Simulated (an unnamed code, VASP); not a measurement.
One calculation of YW3, two programs

```
Y W
1.0
     4.21365    0.00000    0.00000
     0.00000    4.21365    0.00000
     0.00000    0.00000    4.21365
Y W
1 3
Direct
  0.00000 0.00000 0.00000
  0.00000 0.50000 0.50000
  0.50000 0.00000 0.50000
  0.50000 0.50000 0.00000
```

Alike in both runs: functional PBE; k mesh 4 × 4 × 4; occupations gaussian, width 0.1 eV; no spin polarisation.

The unnamed code relaxed the structure, and its values are those at the end. VASP's run is a single point on that final structure, the one shown.

|  | VASP | unnamed code |
| --- | --- | --- |
| version | VASP 6.6.1 | unnamed code |
| potentials or method | VASP PAW PBE potentials, release 64 (Y_sv, W_sv) | scalar-relativistic, plane waves, PAW |
| plane-wave cutoff (eV) | 520 | 420 |
| valence electrons in the cell | 53 | 53 |

|  | VASP | unnamed code | unnamed code less VASP |
| --- | --- | --- | --- |
| gap on the k mesh at the Fermi level (eV) | none | none | - |
| pressure (GPa) | 0.0 | 0.0 | 0.00 |

A gap of «none» marks a metal or a gap that the smearing closes. With one functional, cell and mesh, what is left measures potentials, basis and numerics.

The k mesh is coarse, so the values compare programs but aren't converged. Spin-orbit coupling is off throughout.

How long it took:

- unnamed code: 6.4 s of wall time on 1 thread of an Arm Neoverse V2, started by `dft run input.yaml --threads 1 --pin off --max-ram 2560MiB --backend cpu --events-out ev --progress --plain --runs-dir out`.

Each time is that of a single run on a shared host, so it is rough. The unnamed code's time covers its whole relaxation, of 5 steps. The unnamed code was a development build.
